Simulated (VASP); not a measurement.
# BaTiO3 (P4mm) in VASP: relaxation of the atoms with PBE

Aim: the relaxation of the atoms of BaTiO3 with PBE.

Program: VASP 6.6.1. These are calculated values, not measurements. Logs are shortened: lines on timing, memory, paths and dates and some standing lists are left out, and cuts for length are marked.

### 1 The cell of the first run

Symmetry: P4mm, No. 99, tetragonal system. Conventional cell: a = 4.078 Å, b = 4.078 Å, c = 4.097 Å, α = 90.00°, β = 90.00°, γ = 90.00°. Within 3.7 Å of Ba (site symmetry 4mm) lie 12 O at 2.84 to 2.94 Å and 8 Ti at 3.50 to 3.57 Å. Within 2.5 Å of Ti (site symmetry 4mm) lie 6 O at 1.89 to 2.21 Å. Within 2.5 Å of O (site symmetry 4mm) lie 2 Ti at 1.89 to 2.21 Å. Within 2.7 Å of O (site symmetry 2mm) lie 2 Ti at 2.04 Å.

### 2 Relaxation of the atoms, PBE (13.63 Å³/atom)

Contents of INCAR:

```
ALGO = Normal ; EDIFF = 1E-7
EDIFFG = -0.02 ; ENCUT = 520
GGA = PE ; IBRION = 2
ISIF = 2 ; ISMEAR = -1
LASPH = T ; LCHARG = F
LREAL = F ; LWAVE = F
NELM = 60 ; NSW = 80
PREC = Accurate ; SIGMA = 0.02
```

Contents of KPOINTS:

```
k-points
0
Gamma
  8 8 8
```

Contents of POSCAR:

```
BaTiO3
1.0
    4.0782473671      0.0000000000      0.0000000000
    0.0000000000      4.0782473671      0.0000000000
    0.0000000000      0.0000000000      4.0968043205
Ba Ti O
1 1 3
Direct
    0.0000000000      0.0000000000     -0.0029689668
    0.5000000000      0.5000000000      0.4826505826
    0.5000000000      0.5000000000      0.0222697536
    0.5000000000      0.0000000000      0.5130243154
    0.0000000000      0.5000000000      0.5130243154
```

Potentials or basis: VASP PAW PBE potentials, release 64 (Ba_sv, Ti_sv, O).

Started as:

```
cat potpaw_PBE.64/Ba_sv/POTCAR potpaw_PBE.64/Ti_sv/POTCAR potpaw_PBE.64/O/POTCAR > POTCAR
mpirun -np 1 vasp_std > vasp.out
```

OUTCAR:

```text
EDIFF = 1E-7
   EDIFFG = -0.02
   ENCUT = 520
   GGA = PE
   IBRION = 2
   ISIF = 2
   ISMEAR = -1
   LASPH = T
   LREAL = F
   NELM = 60
   NSW = 80
   PREC = Accurate

 ion  position               nearest neighbor table
   1  0.000  0.000  0.997-   4 2.84   5 2.84   5 2.84   4 2.84   3 2.89   3 2.89   3 2.89   3 2.89
                             4 2.94   5 2.94   5 2.94   4 2.94   2 3.50   2 3.50   2 3.50   2 3.50
   2  0.500  0.500  0.483-   3 1.89   4 2.04   5 2.04   4 2.04   5 2.04   3 2.21   1 3.50   1 3.50
                             1 3.50   1 3.50   1 3.57   1 3.57   1 3.57   1 3.57
   3  0.500  0.500  0.022-   2 1.89   2 2.21   1 2.89   1 2.89   1 2.89   1 2.89
   4  0.500  0.000  0.513-   2 2.04   2 2.04   1 2.84   1 2.84   1 2.94   1 2.94
   5  0.000  0.500  0.513-   2 2.04   2 2.04   1 2.84   1 2.84   1 2.94   1 2.94

  LATTYP: Found a simple tetragonal cell.
 ALAT       =     4.0782473671
 C/A-ratio  =     1.0045502275

  Lattice vectors:

 A1 = (   4.0782473671,   0.0000000000,   0.0000000000)
 A2 = (   0.0000000000,   4.0782473671,   0.0000000000)
 A3 = (   0.0000000000,   0.0000000000,   4.0968043205)

Analysis of symmetry for initial positions (statically):
=====================================================================
 Subroutine PRICEL returns:
 Original cell was already a primitive cell.

 Routine SETGRP: Setting up the symmetry group for a
 simple tetragonal supercell.

 Subroutine GETGRP returns: Found  8 space group operations
 (whereof  8 operations were pure point group operations)
 out of a pool of 16 trial point group operations.

The static configuration has the point symmetry C_4v.

Analysis of symmetry for dynamics (positions and initial velocities):
=====================================================================
 Subroutine PRICEL returns:
 Original cell was already a primitive cell.

 Routine SETGRP: Setting up the symmetry group for a
 simple tetragonal supercell.

 Subroutine GETGRP returns: Found  8 space group operations
 (whereof  8 operations were pure point group operations)
 out of a pool of 16 trial point group operations.

The dynamic configuration has the point symmetry C_4v.

 Subroutine INISYM returns: Found  8 space group operations
 (whereof  8 operations are pure point group operations),
 and found     1 'primitive' translations

----------------------------------------------------------------------------------------

                                     Primitive cell

  volume of cell :      68.1385

  direct lattice vectors                    reciprocal lattice vectors
[... 104 lines left out ...]
   NELECT =      40.0000    total number of electrons
   NUPDOWN=      -1.0000    fix difference up-down
   EMIN   =  10.00;   EMAX   =-10.00  energy-range for DOS
   EFERMI =   0.00;   METHOD = LEGACY
   ISMEAR =    -1;   SIGMA  =   0.02  broadening in eV -4-tet -1-fermi 0-gaus
   EFERMI_NEDOS =   21; number of points for ismear=-14 and -15
   IALGO  =     38    algorithm
   IMIX   =      4    mixing-type and parameters
     AMIX     =   0.40;   BMIX     =  1.00
     AMIX_MAG =   1.60;   BMIX_MAG =  1.00
  volume/ion in A,a.u.               =      13.63        91.96
  Fermi-wavevector in a.u.,A,eV,Ry     =   1.370768  2.590376 25.565424  1.879006
  Thomas-Fermi vector in A             =   2.496525
   LORBIT       =      0    0 simple, 1 ext, 2 COOP (PROOUT), +10 PAW based schemes
   GGA     = PE    functional components
   LHFCALC =     F    Hartree Fock is set to
   AEXX    =    0.0000 exact exchange contribution
   IVDW    =     0    specifies the selected vdW correction
   LEPSILON=     F    determine dielectric tensor
   LRPA    =     F    only Hartree local field effects (RPA)
 conjugate gradient relaxation of ions
 non-spin polarized calculation
  energy-cutoff  :      520.00
  volume of cell :       68.14
 maximum number of plane-waves:      1856
   NGX = 15   NGY = 15   NGZ = 15

--------------------------------------- Ionic step        1  -------------------------------------------

 number of electron      39.9999997 magnetization

 Free energy of the ion-electron system (eV)
  ---------------------------------------------------
  ext. energy  EPLUGINS =         0.00000000
  ---------------------------------------------------
  free energy    TOTEN  =       -39.99245482 eV

  energy without entropy =      -39.99245482  energy(sigma->0) =      -39.99245482

------------------------ aborting loop because EDIFF is reached ----------------------------------------

  FORCE on cell =-STRESS in cart. coord.  units (eV):
  Direction    XX          YY          ZZ          XY          YZ          ZX
  --------------------------------------------------------------------------------------
  -------------------------------------------------------------------------------------
  Total       -2.1158607     -2.1158607     -1.2719434      0.0000000      0.0000000      0.0000000
  in kB      -49.7513992    -49.7513992    -29.9079060      0.0000000      0.0000000      0.0000000
  external PRESSURE =     -43.1369015 kB  Pullay stress =       0.0000000 kB
[... 221 lines left out ...]
--------------------------------------- Ionic step        7  -------------------------------------------

 number of electron      39.9999988 magnetization

 Free energy of the ion-electron system (eV)
  ---------------------------------------------------
  ext. energy  EPLUGINS =         0.00000000
  ---------------------------------------------------
  free energy    TOTEN  =       -40.00584778 eV

  energy without entropy =      -40.00584778  energy(sigma->0) =      -40.00584778

 E-fermi :   3.9728     XC(G=0): -10.9257

 val. band max:        3.4794180589   @ k =   0.5000   0.5000   0.5000
 cond. band min:       5.1890969186   @ k =   0.0000   0.0000   0.0000
 fundamental gap:      1.7096788598
 Fermi energy:         3.9727660214

 k-point     1 :       0.0000    0.0000    0.0000
  band No.  band energies     occupation
      1     -53.2615      2.00000
      2     -29.5478      2.00000
      3     -29.4450      2.00000
      4     -29.4450      2.00000
      5     -21.6253      2.00000
      6     -13.4019      2.00000
[... 637 lines left out ...]
     23       6.8482      0.00000
     24       7.9044      0.00000

 [... further k-points ...]

------------------------ aborting loop because EDIFF is reached ----------------------------------------

  FORCE on cell =-STRESS in cart. coord.  units (eV):
  Direction    XX          YY          ZZ          XY          YZ          ZX
  --------------------------------------------------------------------------------------
  -------------------------------------------------------------------------------------
  Total       -1.9504483     -1.9504483     -0.0073827      0.0000000      0.0000000      0.0000000
  in kB      -45.8619669    -45.8619669     -0.1735936      0.0000000      0.0000000      0.0000000
  external PRESSURE =     -30.6325091 kB  Pullay stress =       0.0000000 kB
[... 20 lines left out ...]
  FREE ENERGIE OF THE ION-ELECTRON SYSTEM (eV)
  ---------------------------------------------------
  free  energy   TOTEN  =       -40.0058477821 eV

  energy  without entropy=      -40.0058477821  energy(sigma->0) =      -40.00584778

 reached required accuracy - stopping structural energy minimisation
```

OSZICAR:

```text
N       E                     dE             d eps       ncg     rms          rms(c)
DAV:   1     0.457446238576E+03    0.45745E+03   -0.21319E+04  3600   0.179E+03
DAV:   2    -0.119974136182E+01   -0.45865E+03   -0.45035E+03  4536   0.488E+02
[... 64 lines left out ...]
       N       E                     dE             d eps       ncg     rms          rms(c)
DAV:   1    -0.400056698267E+02    0.13000E-03   -0.20672E-02  4208   0.212E+00    0.397E-02
DAV:   2    -0.400058447130E+02   -0.17489E-03   -0.20342E-03  3608   0.297E-01    0.252E-02
DAV:   3    -0.400058479993E+02   -0.32863E-05   -0.76861E-05  5120   0.659E-02    0.130E-02
DAV:   4    -0.400058477898E+02    0.20950E-06   -0.58727E-06  4800   0.231E-02    0.867E-03
DAV:   5    -0.400058477604E+02    0.29394E-07   -0.14451E-06  4824   0.113E-02    0.193E-03
DAV:   6    -0.400058477821E+02   -0.21688E-07   -0.16142E-07  2744   0.324E-03
   7 F= -.40005848E+02 E0= -.40005848E+02  d E =-.479720E-04
```

It took 7.6 min on 1 thread of Intel Xeon (Emerald Rapids), shared host; peak memory 0.27 GiB.

Results:

```yaml
Free_energy: -40.0058 eV
Energy_gained_by_relaxing: 2.7 meV/atom
Ionic_steps: 7
Pressure_after_relaxing: -3.1 GPa
Largest_force_after_relaxing: 0.009 eV/Å
Band_gap_on_the_k_mesh: 1.71 eV (least direct gap 2.15 eV)
```

Forces on the atoms (eV/Å):
```
Ba   0.000  0.000  0.000
Ti   0.000  0.000 -0.004
O    0.000  0.000  0.009
O    0.000  0.000 -0.002
O    0.000  0.000 -0.002
```

The path:
| step | energy change (eV) | largest force (eV/Å) | pressure (GPa) |
| --- | --- | --- | --- |
| 1 | 0.0000 | 0.4302 | -4.31 |
| 2 | -0.0109 | 0.1802 | -3.59 |
| 3 | -0.0127 | 0.0657 | -3.11 |
| 4 | -0.0127 | 0.0647 | -3.14 |
| 5 | -0.0130 | 0.0499 | -3.11 |
| 6 | -0.0133 | 0.0290 | -3.03 |
| 7 | -0.0134 | 0.0087 | -3.06 |

Final structure:
```
Ba Ti O
1.0
     4.07825    0.00000    0.00000
     0.00000    4.07825    0.00000
     0.00000    0.00000    4.09680
Ba Ti O
1 1 3
Direct
  0.00000 0.00000 0.99359
  0.50000 0.50000 0.47621
  0.50000 0.50000 0.03030
  0.50000 0.00000 0.51395
  0.00000 0.50000 0.51395
```

Caveat: spin-orbit coupling is left out, which moves the levels of the heavy elements.
